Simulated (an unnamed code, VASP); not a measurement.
**As in VASP and in the unnamed code**

```xyz
2
Lattice="1.8797 1.0853 3.4858 -1.8797 1.0853 3.4858 0.0000 -2.1705 3.4858" Properties=species:S:1:pos:R:3 pbc="T T T"
As    0.0000    0.0000    2.3795
As    0.0000    0.0000    8.0779
```

Alike in both runs: task single point; functional LDA; k mesh 6 × 6 × 6; occupations gaussian, width 0.1 eV; no spin polarisation.

|  | VASP | unnamed code |
| --- | --- | --- |
| version | VASP 6.6.1 | unnamed code |
| potentials or method | VASP PAW LDA potentials, release 64 (As_d) | scalar-relativistic, plane waves, PAW |
| plane-wave cutoff (eV) | 510 | 420 |
| valence electrons in the cell | 30 | 30 |

```tsv
	VASP	unnamed code	unnamed code less VASP
gap on the k mesh at the Fermi level (eV)	none	none	-
pressure (GPa)	-1.4	-1.7	-0.26
traceless stress, the component that is largest in VASP (GPa)	-0.98	-0.92	+0.062
rms of the force components (eV/Å)	0.007	0.027	+0.0199
```

LDA's correlation is that of Perdew and Zunger in VASP and of Perdew and Wang (1992) in the unnamed code. Atom by atom the forces differ by 0.020 eV/Å (rms over components). A gap of «none» marks a metal or a gap that the smearing closes.

Time and hardware:

- unnamed code: 0.72 s of wall time on 1 thread (processor not recorded), started by `dft run input.yaml --threads 1 --pin off --max-ram 1228MiB --backend cpu --events-out ev --progress --plain --runs-dir out`.

Each run was timed once on a host shared with other jobs, which can slow it. A time includes anything else that the run computed. The unnamed code was a development build. These times show the scale of the cost.
